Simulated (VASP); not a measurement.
# MgGe63 (a cell with a defect) in VASP: single point with PBEsol

Aim: the single point of MgGe63 (a cell with a defect) with PBEsol.

All numbers are computed with VASP 6.6.1; they aren't measurements. Logs are shortened: lines on timing, memory, paths and dates and some standing lists are left out, and cuts for length are marked.

### Step 1. The cell of the first run

The cell holds a defect, 64 atoms: a = 11.351 Å, b = 11.351 Å, c = 11.351 Å, α = 90.00°, β = 90.00°, γ = 90.00°.

### Step 2. Single point, PBEsol

Input file INCAR:

```
SYSTEM = MgGe63
  PREC = Accurate
  ENCUT = 520
  EDIFF = 1E-7
  ISMEAR = -1
  SIGMA = 0.05
  LREAL = Auto
  LASPH = .True.
  NELM = 100
  ALGO = Normal
  ISIF = 2
  LWAVE = .False.
  LCHARG = .False.
  GGA = PS
  NBANDS = 480
  ISYM = 0
  LUSENCCL = .False.
```

Input file KPOINTS:

```
Automatic mesh
0
Gamma
  1 1 1
  0.25 0.25 0.25
```

Input file POSCAR:

```
MgGe63
1.0
   11.3511840000      0.0000000000      0.0000000000
    0.0000000000     11.3511840000      0.0000000000
    0.0000000000      0.0000000000     11.3511840000
Ge Mg
63 1
Direct
    0.0011720000      0.0006460000      0.9993120000
    0.9985950000      0.9987900000      0.4995240000
    0.9990480000      0.5015050000      0.9989640000
    0.9999830000      0.4999490000      0.4994370000
    0.5020010000      0.9992230000      0.9988650000
    0.5003340000      0.9997470000      0.4994920000
    0.5007030000      0.5003510000      0.9997270000
    0.1262800000      0.1255860000      0.1245030000
    0.1224890000      0.1221250000      0.6249710000
    0.1236800000      0.6243240000      0.1229990000
    0.1238550000      0.6265940000      0.6240590000
    0.6245440000      0.1235210000      0.1231840000
    0.6269460000      0.1243470000      0.6234240000
    0.6249630000      0.6240320000      0.1269060000
    0.6225000000      0.6221790000      0.6218300000
    0.2530410000      0.2527650000      0.0010180000
    0.2480870000      0.2475060000      0.4991790000
    0.2510480000      0.7500420000      0.9996710000
    0.2469830000      0.7545960000      0.4971360000
    0.7506240000      0.2503660000      0.9996700000
    0.7543130000      0.2475290000      0.4960050000
    0.7498390000      0.7496540000      0.9999520000
    0.7495620000      0.7489870000      0.5030920000
    0.3775760000      0.3767010000      0.1279000000
    0.3617970000      0.3628380000      0.6374230000
    0.3746470000      0.8757840000      0.1252730000
    0.3760950000      0.8735500000      0.6252960000
    0.8763010000      0.3742980000      0.1251090000
    0.8736710000      0.3753800000      0.6250370000
    0.8749140000      0.8745850000      0.1245870000
    0.8746610000      0.8747150000      0.6243370000
    0.2513380000      0.0015970000      0.2502160000
    0.2514500000      0.0001630000      0.7487850000
    0.2502560000      0.5039350000      0.2485260000
    0.2487970000      0.5030540000      0.7518810000
    0.7506270000      0.0002200000      0.2490160000
    0.7504090000      0.9990750000      0.7498990000
    0.7514910000      0.4982200000      0.2500680000
    0.7501040000      0.5042810000      0.7480000000
    0.3775570000      0.1264150000      0.3743970000
    0.3742290000      0.1242620000      0.8764720000
    0.3680780000      0.6306870000      0.3741560000
    0.3777920000      0.6269770000      0.8746850000
    0.8778600000      0.1230250000      0.3740250000
    0.8748660000      0.1250030000      0.8745700000
    0.8741800000      0.6257670000      0.3754910000
    0.8743490000      0.6242640000      0.8751870000
    0.0022730000      0.2504360000      0.2496550000
    0.0006130000      0.2508260000      0.7487980000
    0.0006710000      0.7500070000      0.2491460000
    0.9990520000      0.7503610000      0.7500720000
    0.5055040000      0.2501750000      0.2490080000
    0.5039840000      0.2496720000      0.7507410000
    0.5001870000      0.7506230000      0.2504470000
    0.5048980000      0.7496070000      0.7481520000
    0.1262660000      0.3767520000      0.3744860000
    0.1234900000      0.3740950000      0.8772370000
    0.1224690000      0.8781090000      0.3741410000
    0.1253210000      0.8746770000      0.8746620000
    0.6287310000      0.3709020000      0.3758530000
    0.6274140000      0.3776000000      0.8748630000
    0.6264290000      0.8743140000      0.3759490000
    0.6242750000      0.8744000000      0.8751550000
    0.4913000000      0.4931690000      0.4986080000
```

Potentials or basis: VASP PAW PBE potentials, release 64 (Ge_d, Mg).

Run with:

```bash
$ cat potpaw_PBE.64/Ge_d/POTCAR potpaw_PBE.64/Mg/POTCAR > POTCAR
$ mpirun -np 1 vasp_std > vasp.out
```

OUTCAR:

```text
SYSTEM = MgGe63
   PREC = Accurate
   ENCUT = 520
   EDIFF = 1E-7
   ISMEAR = -1
   LREAL = Auto
   LASPH = .True.
   NELM = 100
   ISIF = 2
   GGA = PS
   ISYM = 0

 ion  position               nearest neighbor table
   1  0.001  0.001  0.999-  59 2.46   8 2.46  45 2.46  30 2.47
   2  0.999  0.999  0.500-  58 2.42  44 2.43   9 2.44  31 2.44
   3  0.999  0.502  0.999-  47 2.43  10 2.43  57 2.45  28 2.47
   4  1.000  0.500  0.499-  56 2.45  11 2.46  46 2.46  29 2.47
   5  0.502  0.999  0.999-  63 2.43  12 2.43  41 2.46  26 2.47
   6  0.500  1.000  0.499-  40 2.45  62 2.46  13 2.46  27 2.47
[... 56 lines left out ...]
  63  0.624  0.874  0.875-   5 2.43  55 2.43  22 2.46  37 2.46
  64  0.491  0.493  0.499-  60 2.51  15 2.51  42 2.53  25 2.61

IMPORTANT INFORMATION: All symmetrisations will be switched off!
NOSYMM: (Re-)initialisation of all symmetry stuff for point group C_1.

----------------------------------------------------------------------------------------

                                     Primitive cell

  volume of cell :    1462.5930

  direct lattice vectors                    reciprocal lattice vectors
    11.351184000  0.000000000  0.000000000     0.088096537  0.000000000  0.000000000
     0.000000000 11.351184000  0.000000000     0.000000000  0.088096537  0.000000000
     0.000000000  0.000000000 11.351184000     0.000000000  0.000000000  0.088096537

  length of vectors
    11.351184000 11.351184000 11.351184000     0.088096537  0.088096537  0.088096537

  position of ions in fractional coordinates (direct lattice)
     0.001172000  0.000646000  0.999312000
     0.998595000  0.998790000  0.499524000
     0.999048000  0.501505000  0.998964000
     0.999983000  0.499949000  0.499437000
     0.502001000  0.999223000  0.998865000
     0.500334000  0.999747000  0.499492000
[... 56 lines left out ...]
     0.624275000  0.874400000  0.875155000
     0.491300000  0.493169000  0.498608000

  ion indices of the primitive-cell ions
   primitive index   ion index
                 1           1
                 2           2
                 3           3
                 4           4
                 5           5
                 6           6
[... 56 lines left out ...]
                63          63
                64          64

----------------------------------------------------------------------------------------

 KPOINTS: Automatic mesh

Automatic generation of k-mesh.
 Grid dimensions read from file:
[... 47 lines left out ...]
   NSW    =      0    number of steps for IOM
   IBRION =     -1    ionic relax: 0-MD 1-quasi-New 2-CG
   NFREE  =      0    steps in history (QN), initial steepest desc. (CG)
   ISIF   =      2    stress and relaxation
   ISYM   =      0    0-nonsym 1-usesym 2-fastsym
   POTIM  = 0.5000    time-step for ionic-motion
   TEBEG  =    0.0;   TEEND  =   0.0 temperature during run
   PSTRESS=    0.0 pullay stress
   NELECT =     884.0000    total number of electrons
   NUPDOWN=      -1.0000    fix difference up-down
   EMIN   =  10.00;   EMAX   =-10.00  energy-range for DOS
   EFERMI =   0.00;   METHOD = LEGACY
   ISMEAR =    -1;   SIGMA  =   0.05  broadening in eV -4-tet -1-fermi 0-gaus
   EFERMI_NEDOS =   21; number of points for ismear=-14 and -15
   IALGO  =     38    algorithm
   IMIX   =      4    mixing-type and parameters
     AMIX     =   0.40;   BMIX     =  1.00
     AMIX_MAG =   1.60;   BMIX_MAG =  1.00
  volume/ion in A,a.u.               =      22.85       154.22
  Fermi-wavevector in a.u.,A,eV,Ry     =   1.384154  2.615672 26.067162  1.915882
  Thomas-Fermi vector in A             =   2.508685
   LORBIT       =      0    0 simple, 1 ext, 2 COOP (PROOUT), +10 PAW based schemes
   GGA     = PS    functional components
   LHFCALC =     F    Hartree Fock is set to
   AEXX    =    0.0000 exact exchange contribution
   IVDW    =     0    specifies the selected vdW correction
   LEPSILON=     F    determine dielectric tensor
   LRPA    =     F    only Hartree local field effects (RPA)
 non-spin polarized calculation
  energy-cutoff  :      520.00
  volume of cell :     1462.59
 maximum number of plane-waves:     39369
   NGX = 43   NGY = 43   NGZ = 43

 number of electron     883.9999287 magnetization

 Free energy of the ion-electron system (eV)
  ---------------------------------------------------
  ext. energy  EPLUGINS =         0.00000000
  ---------------------------------------------------
  free energy    TOTEN  =      -311.17660270 eV

  energy without entropy =     -311.07084808  energy(sigma->0) =     -311.12372539

 E-fermi :   4.6009     XC(G=0): -10.0601

 val. band max:        4.5718164502   @ k =  -0.2500  -0.2500   0.2500
 cond. band min:       4.6769825583   @ k =   0.2500  -0.2500   0.2500
 fundamental gap:      0.1051661081
 Fermi energy:         4.6009269901

 k-point     1 :       0.2500    0.2500    0.2500
  band No.  band energies     occupation
      1     -20.1497      2.00000
      2     -20.1489      2.00000
      3     -20.1453      2.00000
      4     -20.1404      2.00000
      5     -20.1394      2.00000
      6     -20.1361      2.00000
[... 1817 lines left out ...]
    453       6.0712      0.00000
    454       6.1427      0.00000
 [bands above 454 left out]

------------------------ aborting loop because EDIFF is reached ----------------------------------------

  FORCE on cell =-STRESS in cart. coord.  units (eV):
  Direction    XX          YY          ZZ          XY          YZ          ZX
  --------------------------------------------------------------------------------------
  -------------------------------------------------------------------------------------
  Total        3.1829723      3.0402177      2.0850109     -2.9809793      3.5343323      2.1968788
  in kB        3.4867431      3.3303646      2.2839965     -3.2654727      3.8716355      2.4065405
  external PRESSURE =       3.0337014 kB  Pullay stress =       0.0000000 kB

 VOLUME and BASIS-vectors are now :
 -----------------------------------------------------------------------------
  energy-cutoff  :      520.00
  volume of cell :     1462.59
      direct lattice vectors                 reciprocal lattice vectors
    11.351184000  0.000000000  0.000000000     0.088096537  0.000000000  0.000000000
     0.000000000 11.351184000  0.000000000     0.000000000  0.088096537  0.000000000
     0.000000000  0.000000000 11.351184000     0.000000000  0.000000000  0.088096537

 POSITION                                       TOTAL-FORCE (eV/Angst)
 -----------------------------------------------------------------------------------
      0.01330      0.00733     11.34337        -0.047526     -0.027744      0.041293
     11.33524     11.33745      5.67019        -0.007599      0.019174      0.042950
     11.34038      5.69268     11.33942        -0.042004     -0.171741      0.078533
     11.35099      5.67501      5.66920        -0.034843      0.014905      0.052183
      5.69831     11.34236     11.33830        -0.231732     -0.027032      0.069499
      5.67938     11.34831      5.66983         0.006598     -0.015388      0.053719
[... 56 lines left out ...]
      7.08626      9.92548      9.93405         0.128875      0.046005     -0.002960
      5.57684      5.59805      5.65979        -0.178386     -0.111749      0.122375
 -----------------------------------------------------------------------------------
    total drift:                                0.002843     -0.007045     -0.021297

  FREE ENERGIE OF THE ION-ELECTRON SYSTEM (eV)
  ---------------------------------------------------
  free  energy   TOTEN  =      -311.1766027032 eV

  energy  without entropy=     -311.0708480774  energy(sigma->0) =     -311.12372539
```

It took 8.9 min on 1 × NVIDIA H100 80GB with 1 thread of AMD EPYC 7R13 (Zen 3), shared host; peak memory 2.9 GiB.

What came out:

| Item | Value |
| --- | --- |
| Free energy | -311.1766 eV |
| Pressure | 0.3 GPa |
| Largest force | 0.275 eV/Å |
| Band gap on the k mesh | 0.02 eV |

Forces in eV/Å, atoms in the order of the input:
```
Ge  -0.048 -0.028  0.041
Ge  -0.008  0.019  0.043
Ge  -0.042 -0.172  0.079
Ge  -0.035  0.015  0.052
Ge  -0.232 -0.027  0.069
Ge   0.007 -0.015  0.054
Ge   0.012  0.023  0.046
Ge   0.057  0.033 -0.053
Ge   0.050  0.036 -0.042
Ge   0.021  0.076 -0.047
Ge   0.080  0.006 -0.053
Ge   0.104  0.003 -0.051
Ge   0.028  0.052 -0.049
Ge   0.048  0.026 -0.056
Ge   0.115  0.119  0.153
Ge  -0.074 -0.060  0.024
Ge  -0.054 -0.030  0.050
Ge  -0.027  0.002  0.057
Ge  -0.009 -0.055  0.168
Ge  -0.015 -0.005  0.057
Ge  -0.086  0.026  0.184
Ge  -0.057 -0.045  0.034
Ge  -0.012 -0.004 -0.071
Ge  -0.006 -0.015 -0.054
Ge   0.207  0.147 -0.107
Ge   0.142  0.014 -0.078
Ge  -0.003  0.027 -0.084
Ge   0.032  0.076 -0.091
Ge   0.043 -0.004 -0.082
Ge   0.054  0.034 -0.051
Ge   0.022  0.008  0.073
Ge  -0.032 -0.032  0.041
Ge  -0.049 -0.018  0.055
Ge  -0.055 -0.031  0.046
Ge  -0.101 -0.122  0.077
Ge  -0.033 -0.014  0.060
Ge  -0.038  0.007  0.016
Ge  -0.074 -0.074  0.099
Ge  -0.027 -0.073  0.013
Ge   0.003  0.007 -0.038
Ge   0.206  0.052 -0.071
Ge   0.139  0.039 -0.181
Ge  -0.023 -0.030 -0.050
Ge   0.021  0.007 -0.118
Ge   0.052  0.022 -0.041
Ge   0.029 -0.020 -0.043
Ge   0.049  0.115 -0.013
Ge  -0.053 -0.004  0.055
Ge  -0.039 -0.028  0.050
Ge  -0.036 -0.021  0.055
Ge  -0.001 -0.021  0.020
Ge  -0.058 -0.028  0.048
Ge  -0.197 -0.096  0.093
Ge  -0.160 -0.025  0.068
Ge  -0.077 -0.023  0.009
Ge   0.027 -0.002 -0.037
Ge   0.081  0.151 -0.079
Ge   0.049 -0.003 -0.104
Ge   0.044  0.029 -0.044
Ge   0.103  0.045 -0.215
Ge  -0.013 -0.031 -0.053
Ge  -0.003  0.007 -0.049
Ge   0.129  0.046 -0.003
Mg  -0.178 -0.112  0.122
```

Caveat: the smearing spreads over this small gap; the PAW data sets were made with another functional, which shifts forces and pressure a little.

The gap in the log of VASP goes by the Fermi energy; the results here count the filled bands.